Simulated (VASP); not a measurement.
Input of a VASP 6.6.1 run:

Contents of INCAR:

```
SYSTEM = YMg3
  PREC = Accurate
  ENCUT = 600
  EDIFF = 1E-6
  ISMEAR = 1
  SIGMA = 0.1
  LREAL = .FALSE.
  LASPH = .TRUE.
  NELM = 120
  ALGO = Normal
  ISIF = 2
  LWAVE = .FALSE.
  LCHARG = .FALSE.
  NBANDS = 16
  GGA_COMPAT = .FALSE.
```

Contents of KPOINTS:

```
regular mesh
0
G
  6 6 6
  0 0 0
```

File POSCAR:

```
YMg3
1.0
    4.5665408161      0.0000000000      0.0000000000
    0.0000000000      4.5665408161      0.0000000000
    0.0000000000      0.0000000000      4.5665408161
Y Mg
1 3
Direct
    0.0000000000      0.0000000000      0.0000000000
    0.0000000000      0.5000000000      0.5000000000
    0.5000000000      0.0000000000      0.5000000000
    0.5000000000      0.5000000000      0.0000000000
```

Potentials or basis: VASP PAW LDA potentials, release 64 (Y_sv, Mg).

Run with:

```bash
$ cat potpaw_LDA.64/Y_sv/POTCAR potpaw_LDA.64/Mg/POTCAR > POTCAR
$ mpirun -np 1 vasp_std > vasp.out
```

Problem. What does it give for the pressure?

Solution. -0.3 GPa.

Problem. What does it give for the band gap on the k mesh?

Solution. Zero (an odd number of electrons rules out a gap without spin polarisation).

The LDA single point behind this (4 atoms in its input) took 28 s of wall time on one MPI rank of Intel Xeon (Emerald Rapids). The host was shared, so the time is rough.
